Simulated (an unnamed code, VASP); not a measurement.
## Ta in VASP and in the unnamed code

```xyz
1
Lattice="-1.6057 1.6057 1.6057 1.6057 -1.6057 1.6057 1.6057 1.6057 -1.6057" Properties=species:S:1:pos:R:3 pbc="T T T"
Ta    0.0000    0.0000    0.0000
```

Alike in both runs: task single point; functional LDA; k mesh 22 × 22 × 22; occupations fermi-dirac, width 0.1 eV; no spin polarisation.

|  | VASP | unnamed code |
| --- | --- | --- |
| version | VASP 6.6.1 | unnamed code |
| potentials or method | VASP PAW LDA potentials, release 64 (Ta_pv), cutoff 520 eV | plane waves (420 eV) with PAW, scalar-relativistic |
| valence electrons in the cell | 11 | 13 |

The unnamed code gave:

- pressure (GPa): 9.2

What did VASP give for the same quantities?

Pressure (GPa): 10.2.

LDA's correlation is that of Perdew and Zunger in VASP and of Perdew and Wang (1992) in the unnamed code. VASP's potentials hold 11 valence electrons a cell and the unnamed code's 13, so a difference there can come from the potentials and not from the codes.

Neither program's run includes spin-orbit coupling.
